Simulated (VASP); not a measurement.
# ZnO in VASP: a series of runs

Runs on ZnO. Level: PBE+D3(BJ). Tasks: single point.

All numbers are computed with VASP 6.6.1; they aren't measurements. Logs are shortened: lines on timing, memory, paths and dates and some standing lists are left out, and cuts for length are marked.

**1. The cell of the first run**

The cell holds a slab with vacuum, 4 atoms: a = 3.272 Å, b = 3.272 Å, c = 17.500 Å, α = 90.00°, β = 90.00°, γ = 120.00°.

**2. Single point, PBE+D3(BJ)**

Contents of INCAR:

```
PREC     = Accurate       # precision mode
ENCUT    = 520            # plane-wave cutoff, eV
EDIFF    = 1E-6           # SCF threshold, eV
ISMEAR   = 0              # smearing method
SIGMA    = 0.05           # smearing width, eV
LREAL    = False          # projectors in reciprocal space
LASPH    = True           # aspherical terms in the spheres
NELM     = 120            # most SCF steps
ALGO     = Normal         # electronic algorithm
ISIF     = 2              # what is computed and relaxed
LWAVE    = False          # write WAVECAR
LCHARG   = False          # write CHGCAR
LDIPOL   = True         
IDIPOL   = 3            
DIPOL    = 0.5 0.5 0.365
GGA      = PE             # functional
IVDW     = 12             # dispersion correction
NBANDS   = 26             # bands
GGA_COMPAT= False        
NELMDL   = -8
```

Contents of KPOINTS:

```
regular mesh
0
Gamma
  9 9 1
```

Contents of POSCAR:

```
ZnO
1.0
    3.2718507662      0.0000000000      0.0000000000
   -1.6359253831      2.8335058809      0.0000000000
    0.0000000000      0.0000000000     17.5000000000
Zn O
2 2
Direct
    0.3333333333      0.6666666667      0.2571428571
    0.3333333333      0.6666666667      0.4725714286
    0.6666666667      0.3333333333      0.2571428571
    0.0000000000      1.0000000000      0.4725714286
```

Potentials or basis: VASP PAW PBE potentials, release 64 (Zn, O).

Started as:

```console
$ cat potpaw_PBE.64/Zn/POTCAR potpaw_PBE.64/O/POTCAR > POTCAR
$ mpirun -np 1 vasp_std > vasp.out
```

OUTCAR:

```text
PREC = Accurate
   ENCUT = 520
   EDIFF = 1E-6
   ISMEAR = 0
   LREAL = False
   LASPH = True
   NELM = 120
   ISIF = 2
   GGA = PE
   IVDW = 12
   NELMDL = -8
 IVDW          = 12

 ion  position               nearest neighbor table
   1  0.333  0.667  0.257-   3 1.89   3 1.89   3 1.89
   2  0.333  0.667  0.473-   4 1.89   4 1.89   4 1.89
   3  0.667  0.333  0.257-   1 1.89   1 1.89   1 1.89
   4  0.000  0.000  0.473-   2 1.89   2 1.89   2 1.89

  LATTYP: Found a hexagonal cell.
 ALAT       =     3.2718507662
 C/A-ratio  =     5.3486547066

  Lattice vectors:

 A1 = (   3.2718507662,   0.0000000000,   0.0000000000)
 A2 = (  -1.6359253831,   2.8335058809,   0.0000000000)
 A3 = (   0.0000000000,   0.0000000000,  17.5000000000)

Analysis of symmetry for initial positions (statically):
=====================================================================
 Subroutine PRICEL returns:
 Original cell was already a primitive cell.

 Routine SETGRP: Setting up the symmetry group for a
 hexagonal supercell.

 Subroutine GETGRP returns: Found 12 space group operations
 (whereof  6 operations were pure point group operations)
 out of a pool of 24 trial point group operations.

The static configuration has the point symmetry C_3v.
 The point group associated with its full space group is D_3d.

Analysis of symmetry for dynamics (positions and initial velocities):
=====================================================================
 Subroutine PRICEL returns:
 Original cell was already a primitive cell.

 Routine SETGRP: Setting up the symmetry group for a
 hexagonal supercell.

 Subroutine GETGRP returns: Found 12 space group operations
 (whereof  6 operations were pure point group operations)
 out of a pool of 24 trial point group operations.

The dynamic configuration has the point symmetry C_3v.
 The point group associated with its full space group is D_3d.

 Subroutine INISYM returns: Found 12 space group operations
 (whereof  6 operations are pure point group operations),
 and found     1 'primitive' translations

----------------------------------------------------------------------------------------

                                     Primitive cell

  volume of cell :     162.2391

  direct lattice vectors                    reciprocal lattice vectors
     3.271850766  0.000000000  0.000000000     0.305637412  0.176459842  0.000000000
    -1.635925383  2.833505881  0.000000000     0.000000000  0.352919684  0.000000000
     0.000000000  0.000000000 17.500000000     0.000000000  0.000000000  0.057142857

  length of vectors
     3.271850766  3.271850766 17.500000000     0.352919684  0.352919684  0.057142857

  position of ions in fractional coordinates (direct lattice)
     0.333333333  0.666666667  0.257142857
     0.333333333  0.666666667  0.472571429
     0.666666667  0.333333333  0.257142857
     0.000000000  0.000000000  0.472571429

  ion indices of the primitive-cell ions
   primitive index   ion index
                 1           1
                 2           2
                 3           3
                 4           4

----------------------------------------------------------------------------------------

 KPOINTS: regular mesh

Automatic generation of k-mesh.
 Grid dimensions read from file:
 generate k-points for:    9    9    1

 Generating k-lattice:

  Cartesian coordinates                     Fractional coordinates (reciprocal lattice)
     0.033959712  0.019606649  0.000000000     0.111111111 -0.000000000  0.000000000
     0.000000000  0.039213298  0.000000000     0.000000000  0.111111111  0.000000000
     0.000000000  0.000000000  0.057142857     0.000000000  0.000000000  1.000000000

  Length of vectors
     0.039213298  0.039213298  0.057142857

  Shift w.r.t. Gamma in fractional coordinates (k-lattice)
     0.000000000  0.000000000  0.000000000

 Subroutine IBZKPT returns following result:
 ===========================================

 Found     12 irreducible k-points:

 Following reciprocal coordinates:
            Coordinates               Weight
  0.000000  0.000000  0.000000      1.000000
  0.111111  0.000000  0.000000      6.000000
  0.222222  0.000000  0.000000      6.000000
  0.333333  0.000000  0.000000      6.000000
  0.444444  0.000000  0.000000      6.000000
  0.111111  0.111111  0.000000      6.000000
  0.222222  0.111111  0.000000     12.000000
  0.333333  0.111111  0.000000     12.000000
  0.444444  0.111111  0.000000      6.000000
  0.222222  0.222222  0.000000      6.000000
  0.333333  0.222222  0.000000     12.000000
  0.333333  0.333333  0.000000      2.000000
   k-points           NKPTS =     12   k-points in BZ     NKDIM =     12   number of bands    NBANDS=     26
   number of dos      NEDOS =    301   number of ions     NIONS =      4
   total plane-waves  NPLWV =  80640
   dimension x,y,z NGX =    24 NGY =   24 NGZ =  140
   dimension x,y,z NGXF=    48 NGYF=   48 NGZF=  280
   ions per type =               2   2
   NGX,Y,Z   is equivalent  to a cutoff of  12.19, 12.19, 13.30 a.u.
   NGXF,Y,Z  is equivalent  to a cutoff of  24.39, 24.39, 26.60 a.u.
 SYSTEM =  unknown system
   PREC   = accura    normal or accurate (medium, high low for compatibility)
   ISTART =      0    job   : 0-new  1-cont  2-samecut
   ICHARG =      2    charge: 1-file 2-atom 10-const
   ISPIN  =      1    spin polarized calculation?
   LNONCOLLINEAR =      F non collinear calculations
   LSORBIT =      F    spin-orbit coupling
   LASPH  =      T    aspherical Exc in radial PAW
   ENCUT  =  520.0 eV  38.22 Ry    6.18 a.u.   6.08  6.08 32.54*2*pi/ulx,y,z
   NELM   =    120;   NELMIN=  2; NELMDL= -8     # of ELM steps
   EDIFF  = 0.1E-05   stopping-criterion for ELM
   LREAL  =      F    real-space projection
   EDIFFG = 0.1E-04   stopping-criterion for IOM
   NSW    =      0    number of steps for IOM
   IBRION =     -1    ionic relax: 0-MD 1-quasi-New 2-CG
   NFREE  =      0    steps in history (QN), initial steepest desc. (CG)
   ISIF   =      2    stress and relaxation
   ISYM   =      2    0-nonsym 1-usesym 2-fastsym
   POTIM  = 0.5000    time-step for ionic-motion
   TEBEG  =    0.0;   TEEND  =   0.0 temperature during run
   PSTRESS=    0.0 pullay stress
   NELECT =      36.0000    total number of electrons
   NUPDOWN=      -1.0000    fix difference up-down
   EMIN   =  10.00;   EMAX   =-10.00  energy-range for DOS
   EFERMI =   0.00;   METHOD = LEGACY
   ISMEAR =     0;   SIGMA  =   0.05  broadening in eV -4-tet -1-fermi 0-gaus
   EFERMI_NEDOS =   21; number of points for ismear=-14 and -15
   IALGO  =     38    algorithm
   IMIX   =      4    mixing-type and parameters
     AMIX     =   0.40;   BMIX     =  1.00
     AMIX_MAG =   1.60;   BMIX_MAG =  1.00
  volume/ion in A,a.u.               =      40.56       273.71
  Fermi-wavevector in a.u.,A,eV,Ry     =   0.991114  1.872935 13.365108  0.982308
  Thomas-Fermi vector in A             =   2.122833
   LORBIT       =      0    0 simple, 1 ext, 2 COOP (PROOUT), +10 PAW based schemes
   GGA     = PE    functional components
   LHFCALC =     F    Hartree Fock is set to
   AEXX    =    0.0000 exact exchange contribution
   IVDW    =    12    specifies the selected vdW correction
   LEPSILON=     F    determine dielectric tensor
   LRPA    =     F    only Hartree local field effects (RPA)
 non-spin polarized calculation
 Gauss-broadening in eV      SIGMA  =   0.05
  energy-cutoff  :      520.00
  volume of cell :      162.24
 maximum number of plane-waves:      4400
   NGX = 13   NGY = 13   NGZ = 65

 dipolmoment           0.000000      0.000000      0.000011 electrons x Angstroem

 number of electron      36.0000043 magnetization

 dipolmoment           0.000000      0.000000     -0.000003 electrons x Angstroem

 Free energy of the ion-electron system (eV)
  ---------------------------------------------------
  ext. energy  EPLUGINS =         0.00000000
  ---------------------------------------------------
  free energy    TOTEN  =       -16.96182592 eV

  energy without entropy =      -16.96182592  energy(sigma->0) =      -16.96182592

 E-fermi :  -3.1096     XC(G=0):  -4.1563

 val. band max:       -3.3242646556   @ k =   0.0000   0.0000   0.0000
 cond. band min:      -2.0407639460   @ k =   0.0000   0.0000   0.0000
 fundamental gap:      1.2835007096
 Fermi energy:        -3.1096005849

 k-point     1 :       0.0000    0.0000    0.0000
  band No.  band energies     occupation
      1     -20.8724      2.00000
      2     -20.8470      2.00000
      3      -9.5034      2.00000
      4      -9.5034      2.00000
      5      -9.4993      2.00000
      6      -9.4993      2.00000
[... 18 lines left out ...]
     25       4.1134      0.00000
     26       6.9937      0.00000

 k-point     2 :       0.1111    0.0000    0.0000
  band No.  band energies     occupation
      1     -20.8163      2.00000
      2     -20.7924      2.00000
      3      -9.5272      2.00000
      4      -9.5242      2.00000
      5      -9.4201      2.00000
      6      -9.4158      2.00000
[... 18 lines left out ...]
     25       4.2663      0.00000
     26       7.0650      0.00000

 k-point     3 :       0.2222    0.0000    0.0000
  band No.  band energies     occupation
      1     -20.6714      2.00000
      2     -20.6516      2.00000
      3      -9.5470      2.00000
      4      -9.5460      2.00000
      5      -9.1875      2.00000
      6      -9.1832      2.00000
[... 224 lines left out ...]
 k-point    11 :       0.3333    0.2222    0.0000
  band No.  band energies     occupation
      1     -20.3387      2.00000
      2     -20.3339      2.00000
      3      -9.1695      2.00000
      4      -9.1674      2.00000
      5      -8.6214      2.00000
      6      -8.5869      2.00000
[... 18 lines left out ...]
     25       6.0465      0.00000
     26       6.5990      0.00000

 k-point    12 :       0.3333    0.3333    0.0000
  band No.  band energies     occupation
      1     -20.3076      2.00000
      2     -20.3075      2.00000
      3      -9.0638      2.00000
      4      -9.0599      2.00000
      5      -8.6046      2.00000
      6      -8.6046      2.00000
[... 18 lines left out ...]
     25       6.1659      0.00000
     26       6.1659      0.00000

------------------------ aborting loop because EDIFF is reached ----------------------------------------

 vacuum level on the upper side and lower side of the slab       (xc-potential included)        -0.122        -0.122

 Edisp (eV)   -0.44721

 E8    (eV) :    -0.1741

  FORCE on cell =-STRESS in cart. coord.  units (eV):
  Direction    XX          YY          ZZ          XY          YZ          ZX
  --------------------------------------------------------------------------------------
  -------------------------------------------------------------------------------------
  Total       0.34332     0.34332    -0.34925    -0.00000     0.00000     0.00000
  in kB       3.39047     3.39047    -3.44903    -0.00000     0.00000     0.00000
  external pressure =        1.11 kB  Pullay stress =        0.00 kB

 VOLUME and BASIS-vectors are now :
 -----------------------------------------------------------------------------
  energy-cutoff  :      520.00
  volume of cell :      162.24
      direct lattice vectors                 reciprocal lattice vectors
     3.271850766  0.000000000  0.000000000     0.305637412  0.176459842  0.000000000
    -1.635925383  2.833505881  0.000000000     0.000000000  0.352919684  0.000000000
     0.000000000  0.000000000 17.500000000     0.000000000  0.000000000  0.057142857

 POSITION                                       TOTAL-FORCE (eV/Angst)
 -----------------------------------------------------------------------------------
     -0.00000      1.88900      4.50000        -0.000000     -0.000000      0.083638
     -0.00000      1.88900      8.27000         0.000000      0.000000     -0.083638
      1.63593      0.94450      4.50000         0.000000      0.000000     -0.004183
      0.00000      0.00000      8.27000        -0.000000      0.000000      0.004183
 -----------------------------------------------------------------------------------
    total drift:                                0.000000      0.000001     -0.000171

  FREE ENERGIE OF THE ION-ELECTRON SYSTEM (eV)
  ---------------------------------------------------
  free  energy   TOTEN  =       -17.4090326142 eV

  energy  without entropy=      -17.4090326142  energy(sigma->0) =      -17.40903261

 vacuum level on the upper side and lower side of the slab         1.754         1.754
```

It took 58 s on 1 thread of Intel Xeon 8481C, shared host; peak memory 0.29 GiB.

Results:

```
Free energy                : -17.4090 eV
Largest force              : 0.084 eV/Å
Band gap on the k mesh     : 1.28 eV
Dispersion energy per atom : -0.112 eV
```

Forces on the atoms (eV/Å):
```
Zn   0.000  0.000  0.084
Zn   0.000  0.000 -0.084
O    0.000  0.000 -0.004
O    0.000  0.000  0.004
```

**3. Single point, PBE+D3(BJ) (layers slid over each other)**

Contents of INCAR:

```
  ALGO = Normal
  DIPOL = 0.5 0.5 0.365
  EDIFF = 1E-6
  ENCUT = 520
  GGA = PE
  GGA_COMPAT = False
  IDIPOL = 3
  ISIF = 2
  ISMEAR = 0
  IVDW = 12
  LASPH = True
  LCHARG = False
  LDIPOL = True
  LREAL = False
  LWAVE = False
  NBANDS = 26
  NELM = 120
  NELMDL = -8
  PREC = Accurate
  SIGMA = 0.05
```

Contents of KPOINTS:

```
k-points
0
Gamma
  9 9 1
```

Contents of POSCAR:

```
ZnO
1.0
    3.2718507662      0.0000000000      0.0000000000
   -1.6359253831      2.8335058809      0.0000000000
    0.0000000000      0.0000000000     17.5000000000
Zn O
2 2
Direct
    0.3333333333      0.6666666667      0.2571428571
    0.6666666667      0.3333333333      0.4725714286
    0.6666666667      0.3333333333      0.2571428571
    0.3333333333      0.6666666667      0.4725714286
```

Potentials or basis: VASP PAW PBE potentials, release 64 (Zn, O).

Started as:

```console
$ cat potpaw_PBE.64/Zn/POTCAR potpaw_PBE.64/O/POTCAR > POTCAR
$ mpirun -np 1 vasp_std > vasp.out
```

OUTCAR:

```text
EDIFF = 1E-6
   ENCUT = 520
   GGA = PE
   ISIF = 2
   ISMEAR = 0
   IVDW = 12
   LASPH = True
   LREAL = False
   NELM = 120
   NELMDL = -8
   PREC = Accurate
 IVDW          = 12

 ion  position               nearest neighbor table
   1  0.333  0.667  0.257-   3 1.89   3 1.89   3 1.89
   2  0.667  0.333  0.473-   4 1.89   4 1.89   4 1.89
   3  0.667  0.333  0.257-   1 1.89   1 1.89   1 1.89
   4  0.333  0.667  0.473-   2 1.89   2 1.89   2 1.89

  LATTYP: Found a hexagonal cell.
 ALAT       =     3.2718507662
 C/A-ratio  =     5.3486547066

  Lattice vectors:

 A1 = (   3.2718507662,   0.0000000000,   0.0000000000)
 A2 = (  -1.6359253831,   2.8335058809,   0.0000000000)
 A3 = (   0.0000000000,   0.0000000000,  17.5000000000)

Analysis of symmetry for initial positions (statically):
=====================================================================
 Subroutine PRICEL returns:
 Original cell was already a primitive cell.

 Routine SETGRP: Setting up the symmetry group for a
 hexagonal supercell.

 Subroutine GETGRP returns: Found 12 space group operations
[... 166 lines left out ...]
 fundamental gap:      1.3121651836
 Fermi energy:        -3.0718616942

 k-point     1 :       0.0000    0.0000    0.0000
  band No.  band energies     occupation
      1     -20.8736      2.00000
      2     -20.8474      2.00000
      3      -9.4872      2.00000
      4      -9.4872      2.00000
      5      -9.4863      2.00000
      6      -9.4863      2.00000
[... 337 lines left out ...]
     25       6.0794      0.00000
     26       6.9991      0.00000

------------------------ aborting loop because EDIFF is reached ----------------------------------------

 vacuum level on the upper side and lower side of the slab       (xc-potential included)        -0.131        -0.130

 Edisp (eV)   -0.44782

 E8    (eV) :    -0.1746

  FORCE on cell =-STRESS in cart. coord.  units (eV):
  Direction    XX          YY          ZZ          XY          YZ          ZX
  --------------------------------------------------------------------------------------
  -------------------------------------------------------------------------------------
  Total       0.50182     0.50182    -0.62474    -0.00000     0.00000     0.00000
  in kB       4.95572     4.95572    -6.16957    -0.00000     0.00000     0.00000
  external pressure =        1.25 kB  Pullay stress =        0.00 kB

 VOLUME and BASIS-vectors are now :
 -----------------------------------------------------------------------------
  energy-cutoff  :      520.00
  volume of cell :      162.24
      direct lattice vectors                 reciprocal lattice vectors
     3.271850766  0.000000000  0.000000000     0.305637412  0.176459842  0.000000000
    -1.635925383  2.833505881  0.000000000     0.000000000  0.352919684  0.000000000
     0.000000000  0.000000000 17.500000000     0.000000000  0.000000000  0.057142857

 POSITION                                       TOTAL-FORCE (eV/Angst)
 -----------------------------------------------------------------------------------
     -0.00000      1.88900      4.50000        -0.000000      0.000000      0.124500
      1.63593      0.94450      8.27000         0.000000     -0.000000     -0.124500
      1.63593      0.94450      4.50000        -0.000000      0.000000      0.027675
     -0.00000      1.88900      8.27000         0.000000     -0.000000     -0.027675
 -----------------------------------------------------------------------------------
    total drift:                                0.000000      0.000000     -0.000160

  FREE ENERGIE OF THE ION-ELECTRON SYSTEM (eV)
  ---------------------------------------------------
  free  energy   TOTEN  =       -17.4438433592 eV

  energy  without entropy=      -17.4438433592  energy(sigma->0) =      -17.44384336

 vacuum level on the upper side and lower side of the slab         1.760         1.762
```

OSZICAR:

```text
N       E                     dE             d eps       ncg     rms          rms(c)
DAV:   1     0.286578409136E+03    0.28658E+03   -0.16476E+04   624   0.133E+03
DAV:   2     0.235991832389E+02   -0.26298E+03   -0.24917E+03   728   0.321E+02
DAV:   3    -0.199364987073E+02   -0.43536E+02   -0.43082E+02   678   0.135E+02
[... 17 lines left out ...]
DAV:  21    -0.169959951913E+02   -0.76231E-04   -0.49525E-06   530   0.206E-02    0.371E-03
DAV:  22    -0.169960177696E+02   -0.22578E-04   -0.24098E-06   604   0.135E-02    0.665E-04
DAV:  23    -0.169960214576E+02   -0.36880E-05   -0.22683E-07   484   0.333E-03    0.581E-04
DAV:  24    -0.169960236833E+02   -0.22257E-05   -0.12166E-07   478   0.229E-03    0.125E-04
DAV:  25    -0.169960238788E+02   -0.19554E-06   -0.14575E-08   496   0.196E-03
   1 F= -.17443843E+02 E0= -.17443843E+02  d E =-.884465E-13
```

stdout:

```text
POSCAR found type information on POSCAR ZnO
 POSCAR found :  2 types and       4 ions
 scaLAPACK will be used
 LDA part: xc-table for (Slater+PW92), standard interpolation
 POSCAR, INCAR and KPOINTS ok, starting setup
 FFT: planning ... GRIDC
 FFT: planning ... GRID_SOFT
 FFT: planning ... GRID
 WAVECAR not read
 entering main loop
```

Run time: 74 s. Hardware: 1 thread of Intel Xeon 8481C, shared host; peak memory 0.29 GiB.

What came out:

```yaml
Free_energy: -17.4438 eV
Largest_force: 0.124 eV/Å
Band_gap_on_the_k_mesh: 1.31 eV
Dispersion_energy_per_atom: -0.112 eV
```

Forces in eV/Å, atoms in the order of the input:
```
Zn   0.000  0.000  0.124
Zn   0.000  0.000 -0.124
O    0.000  0.000  0.028
O    0.000  0.000 -0.028
```

Levels at points of the mesh, in eV from the valence-band top:
```tsv
k point	band 14	band 15	band 16	band 17	band 18	band 19	band 20	band 21	band 22	band 23
(0.00, 0.00, 0.00)	-2.31	-0.01	-0.01	0.00	0.00	1.31	2.25	4.54	5.15	5.63
```

Caveat: the cell differs from its parent crystal (layers slid over each other).

(Continued in part 2 of 2.)
